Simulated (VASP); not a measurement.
Crystal: BiTe.

```
CELL_PARAMETERS angstrom
0.00000 3.23500 3.23500
3.23500 0.00000 3.23500
3.23500 3.23500 0.00000
ATOMIC_POSITIONS crystal
Bi 0.00000 0.00000 0.00000
Te 0.50000 0.50000 0.50000
```

Base run:

- Program: VASP 6.6.1
- Functional: PBEsol
- Potentials or basis: VASP PAW PBE potentials, release 64 (Bi_d, Te)
- Cutoff: 500 eV
- k mesh: 7 × 7 × 7
- Occupations: fermi-dirac, width 0.1 eV
- Spin: no spin polarisation

Its results: band gap on the k mesh zero (an odd number of electrons rules out a gap without spin polarisation); pressure -1.6 GPa.

Task: The run is repeated on the same cell with these changes: functional from PBEsol to RPBE. What comes out?

Result: Band gap on the k mesh zero (an odd number of electrons rules out a gap without spin polarisation); pressure 2.2 GPa.

RPBE binds less tightly than PBEsol, so the same cell stands under more pressure.

Caveats: the PAW data sets were made with another functional, which shifts forces and pressure a little; spin-orbit coupling is left out, which moves the levels of the heavy elements; an odd number of electrons without spin polarisation forces a metal; a magnetic or distorted state may lie lower.

Wall-clock times with 2 atoms in the input: PBEsol single point, 14 s on one MPI rank of Intel Xeon 8481C; RPBE single point, 39 s on one MPI rank of Intel Xeon (Emerald Rapids). Launch command: `mpirun -np 1 vasp_std > vasp.out`. This isn't a like-for-like benchmark. The hosts were shared with other jobs.
